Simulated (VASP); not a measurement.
The system is BaGaSiCl.

```
Ba Ga Si Cl
1.0
     4.11619    0.00000    0.00000
     0.00000    4.11619    0.00000
     0.00000    0.00000    6.22308
Ba Ga Si Cl
1 1 1 1
Direct
  0.50000 0.50000 0.50000
  0.00000 0.00000 0.00000
  0.50000 0.50000 0.00000
  0.00000 0.00000 0.50000
```

The cell was generated, and may not be a known phase.

| Quantity | Value |
| --- | --- |
| Program | VASP 6.6.1 |
| Task | relaxation of cell and atoms |
| Functional | PBE |
| Potentials or basis | VASP PAW PBE potentials, release 64 (Ba_sv, Ga_d, Si, Cl) |
| Cutoff | 500 eV |
| k mesh | 4 × 4 × 3 |
| Occupations | gaussian, width 0.15 eV |
| Spin | no spin polarisation |

At the start: pressure 4.5 GPa; volume 26.36 Å³/atom.

Where does the relaxation end?

Over 6 steps the energy falls by 60.1 meV/atom and the volume is 30.13 Å³/atom (+14.3 %); space group P4/mmm (No. 123, to 0.1 Å) before and after.

Step by step:
```tsv
step	energy change (eV)	largest force (eV/Å)	pressure (GPa)	volume (Å³)
1	0.0000	0.0000	4.48	105.44
2	-0.1946	0.0000	0.41	117.08
3	-0.2019	0.0000	-0.53	120.79
4	-0.2022	0.0000	-0.40	120.24
5	-0.2332	0.0000	-0.27	120.43
6	-0.2403	0.0000	-0.08	120.53
```

Final structure:
```cif
data_structure
_symmetry_space_group_name_H-M 'P 1'
_symmetry_Int_Tables_number 1
_cell_length_a 4.1915
_cell_length_b 4.1915
_cell_length_c 6.8605
_cell_angle_alpha 90.000
_cell_angle_beta 90.000
_cell_angle_gamma 90.000
_cell_volume 120.53
loop_
_atom_site_label
_atom_site_type_symbol
_atom_site_fract_x
_atom_site_fract_y
_atom_site_fract_z
_atom_site_occupancy
Ba1 Ba 0.50000 0.50000 0.50000 1
Ga1 Ga 0.00000 0.00000 0.00000 1
Si1 Si 0.50000 0.50000 0.00000 1
Cl1 Cl 0.00000 0.00000 0.50000 1
```

Caveat: the k points lie up to 0.37 Å⁻¹ apart in the final cell, too coarse for converged energies and pressures of a metal.

The PBE cell relaxation behind this (4 atoms in its input) took 2.2 min on one MPI rank of Intel Xeon 8481C. Command: `mpirun -np 1 vasp_std > vasp.out`. The host was shared with other jobs, which can slow a run.
